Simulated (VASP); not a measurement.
A run of VASP 6.6.1 is set up as follows.

The input INCAR:

```
SYSTEM = CsCl
ALGO = Normal
EDIFF = 1E-6
ENCUT = 500
GGA = PS
GGA_COMPAT = .FALSE.
ISIF = 2
ISMEAR = 0
LASPH = .TRUE.
LCHARG = .FALSE.
LREAL = .FALSE.
LWAVE = .FALSE.
NBANDS = 15
NELM = 120
PREC = Accurate
SIGMA = 0.02
```

The input KPOINTS:

```
k-points
0
G
  6 6 6
  0 0 0
```

The input POSCAR:

```
CsCl
1.0
    0.0000000000      3.7565000000      3.7565000000
    3.7565000000      0.0000000000      3.7565000000
    3.7565000000      3.7565000000      0.0000000000
Cs Cl
1 1
Direct
    0.0000000000      0.0000000000      0.0000000000
    0.2500000000      0.2500000000      0.2500000000
```

Potentials or basis: VASP PAW PBE potentials, release 64 (Cs_sv, Cl).

Command:

```console
$ cat potpaw_PBE.64/Cs_sv/POTCAR potpaw_PBE.64/Cl/POTCAR > POTCAR
$ mpirun -np 1 vasp_std > vasp.out
```

(1) Estimate the pressure.

(2) Predict the band gap on the k mesh.

## Answers

(1) 0.7 GPa.

(2) 4.54 eV (least direct gap 4.89 eV).

Caveat: the PAW data sets were made with another functional, which shifts forces and pressure a little; spin-orbit coupling is left out, which moves the levels of the heavy elements.

Timing: the PBEsol single point behind this (2 atoms in its input) took 22 s of wall time on one MPI rank of Intel Xeon Platinum 8488C (Sapphire Rapids). The host was shared with other jobs, which can slow a run.
